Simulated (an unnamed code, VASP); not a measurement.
# Two plane-wave programs on SnSe2

```
Sn Se
1.0
     3.91190    0.00000    0.00000
    -1.95595    3.38780    0.00000
     0.00000    0.00000   30.06503
Sn Se
1 2
Direct
  0.00000 0.00000 0.29935
  0.33333 0.66667 0.35087
  0.66667 0.33333 0.24783
```

Change from the starting cell: hydrostatic strain +2.0%.

Alike in both runs: task single point; functional HSE06; k mesh 6 × 6 × 1; no spin polarisation.

```csv
,VASP,unnamed code
version,VASP 6.6.1,unnamed code
potentials or method,"VASP PAW PBE potentials, release 64 (Sn_d, Se)","plane waves, PAW"
plane-wave cutoff (eV),400,420
occupations,"gaussian, width 0.01 eV",fixed
valence electrons in the cell,26,46
```

|  | VASP | unnamed code | unnamed code less VASP |
| --- | --- | --- | --- |
| gap on the k mesh at the Fermi level (eV) | 1.56 | 1.56 | -0.008 |
| rms of the force components (eV/Å) | 0.085 | 0.078 | -0.0075 |

Atom by atom the forces differ by 0.008 eV/Å (rms over components). VASP's potentials hold 26 valence electrons a cell and the unnamed code's 46, so a difference there can come from the potentials and not from the codes. The unnamed code's warnings: stress exchange threshold loose, stress scf threshold loose.

Run times:

|  | VASP | unnamed code |
| --- | --- | --- |
| wall time | not given | 40 s |
| run on | 1 core | 2 threads |
| processor | Intel Xeon Platinum 8259CL (Skylake/Cascade Lake) | AMD EPYC 7R13 (Zen 3) |
| GPUs | none | 1 NVIDIA H100 GPU |
| launch command | `mpirun -np 1 vasp_std > vasp.out` | not recorded |

Each run was timed once on a shared host, so it is rough. A run may also have computed things that aren't shown. The unnamed code was a development build. These times show the scale of the cost.
